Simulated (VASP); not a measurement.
Here is a VASP 6.6.1 calculation.

INCAR

```
  PREC = Accurate
  ENCUT = 520
  EDIFF = 1E-6
  ISMEAR = 0
  SIGMA = 0.1
  LREAL = False
  LASPH = True
  NELM = 100
  ALGO = Fast
  ISIF = 2
  LWAVE = False
  LCHARG = False
  GGA = PE
  NBANDS = 21
```

Contents of KPOINTS:

```
regular mesh
0
Gamma
  10 10 14
```

Contents of POSCAR:

```
YBe
1.0
    3.3125152258     -3.4986495492      0.0000000000
    3.3125152258      3.4986495492      0.0000000000
    0.0000000000      0.0000000000      3.4249563704
Y Be
2 2
Direct
    0.7639074238      0.2360925762      0.0000000000
    0.2360925762      0.7639074238      0.0000000000
    0.2922785638      0.2922785638      0.5000000000
    0.7077214362      0.7077214362      0.5000000000
```

Potentials or basis: VASP PAW PBE potentials, release 64 (Y_sv, Be).

Launch:

```bash
$ cat potpaw_PBE.64/Y_sv/POTCAR potpaw_PBE.64/Be/POTCAR > POTCAR
$ mpirun -np 1 vasp_std > vasp.out
```

Q: Predict the pressure.

A: -0.1 GPa.

Q: What does it give for the band gap on the k mesh?

A: Zero (bands 13 and 14 overlap by 1.52 eV).

Forces in eV/Å, atoms in the order of the input:
```
Y    0.000  0.001  0.000
Y    0.000 -0.001  0.000
Be  -0.007  0.000  0.000
Be   0.007  0.000  0.000
```

Run time: the PBE single point behind this (4 atoms in its input) took 5.4 min (wall time) on one MPI rank of AMD EPYC 9R45 (Zen 5). The host was shared with other jobs, which can slow a run.
